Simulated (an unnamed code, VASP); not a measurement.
## GaN in VASP and in the unnamed code

```
CELL_PARAMETERS angstrom
3.04882 0.00000 0.00000
-1.52441 2.64036 0.00000
0.00000 0.00000 5.18363
ATOMIC_POSITIONS crystal
Ga 0.33333 0.66667 0.00337
Ga 0.66667 0.33333 0.50337
N 0.33333 0.66667 0.37163
N 0.66667 0.33333 0.87163
```

Change from the starting cell: biaxial_xy strain -4.2%.

Alike in both runs: task single point; functional PBE; k mesh 12 × 12 × 6; occupations fermi-dirac, width 0.02 eV; no spin polarisation.

|  | VASP | unnamed code |
| --- | --- | --- |
| version | VASP 6.6.1 | unnamed code |
| potentials or method | VASP PAW PBE potentials, release 64 (Ga_d, N) | plane waves, PAW |
| plane-wave cutoff (eV) | 520 | 420 |
| valence electrons in the cell | 36 | 36 |

|  | VASP | unnamed code | unnamed code less VASP |
| --- | --- | --- | --- |
| gap on the k mesh at the Fermi level (eV) | 2.28 | 2.26 | -0.014 |
| pressure (GPa) | 26.5 | 26.6 | +0.11 |
| traceless stress, the component that is largest in VASP (GPa) | -9.29 | -9.27 | +0.023 |
| rms of the force components (eV/Å) | 0.023 | 0.025 | +0.0024 |

Atom by atom the forces differ by 0.002 eV/Å (rms over components).

Cost of the runs:

- unnamed code: 2.7 s of wall time on 4 threads of an Arm Neoverse V1, started by `dft run input.yaml --threads 4 --pin off --max-ram 5529MiB --backend cpu --events-out ev --progress --plain --runs-dir out`.

Each run was timed once on a shared host, so it is rough. A run may also have computed things that aren't shown. The unnamed code was a development build.
